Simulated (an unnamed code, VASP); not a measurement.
## Two plane-wave programs on GaP

The input INCAR:

```
PREC     = Accurate       # precision mode
ENCUT    = 450            # plane-wave cutoff, eV
EDIFF    = 1E-7           # SCF threshold, eV
ISMEAR   = 0              # smearing method
SIGMA    = 0.02           # smearing width, eV
LREAL    = F              # projectors in reciprocal space
LASPH    = T              # aspherical terms in the spheres
NELM     = 120            # most SCF steps
ALGO     = Normal         # electronic algorithm
ISIF     = 2              # what is computed and relaxed
LWAVE    = F              # write WAVECAR
LCHARG   = F              # write CHGCAR
GGA      = CA             # functional
IBRION   = 2              # ionic algorithm
NSW      = 60             # ionic steps
EDIFFG   = -0.002         # ionic threshold
GGA_COMPAT= F            
NELMIN   = 4
```

KPOINTS

```
regular mesh
0
Gamma
  9 9 9
```

Contents of POSCAR:

```
GaP
1.0
    0.0449275206      2.7271005010      2.7271005010
    2.7271005010      0.0449275206      2.7271005010
    2.7271005010      2.7271005010      0.0449275206
Ga P
1 1
Direct
    0.0000000000      0.0000000000      0.0000000000
    0.2500000000      0.2500000000      0.2500000000
```

Input for the unnamed code:

```yaml
crystal:
  lattice:
    - [0.0449275206, 2.727100501, 2.727100501]
    - [2.727100501, 0.0449275206, 2.727100501]
    - [2.727100501, 2.727100501, 0.0449275206]
  atoms:
    - { symbol: Ga, position: [0.0, 0.0, 0.0] }
    - { symbol: P, position: [0.25, 0.25, 0.25] }
basis:
  ecutwfc: 420
kpoints:
  mp_grid: { grid: [9, 9, 9] }
hamiltonian:
  xc: lda
  pseudopotentials: { kind: paw }
scf:
  occupations: { method: gaussian, width: 0.02 }
output:
  forces: true
  stress: true
  eigenvalues: true
relax:
  adjacent_minimum: "off"
  f_tol: 0.002
  max_steps: 40
```

Change from the starting cell: strained cell.

Alike in both runs: task relaxation of the atoms; functional LDA; k mesh 9 × 9 × 9; occupations gaussian, width 0.02 eV; no spin polarisation.

|  | VASP | unnamed code |
| --- | --- | --- |
| version | VASP 6.6.1 | unnamed code |
| potentials or method | VASP PAW LDA potentials, release 64 (Ga_d, P), cutoff 450 eV | scalar-relativistic, plane waves, PAW |
| valence electrons in the cell | 18 | 18 |

```tsv
	VASP	unnamed code	unnamed code less VASP
gap on the k mesh at the Fermi level, each at its own relaxed structure (eV)	1.30	1.30	0.000
```

LDA's correlation is that of Perdew and Zunger in VASP and of Perdew and Wang (1992) in the unnamed code. The unnamed code's warnings: stress scf threshold loose.

Run times:

- unnamed code: 6.7 s of wall time on 4 threads of an Intel Xeon Platinum 8259CL (Skylake/Cascade Lake), started by `dft run input.yaml --threads 4 --pin off --max-ram 8192MiB --backend cpu --events-out ev --progress --plain --runs-dir out`.

Each run was timed once on a shared host, so it is rough. The unnamed code's time covers its whole relaxation, of 4 steps. The unnamed code was a development build.
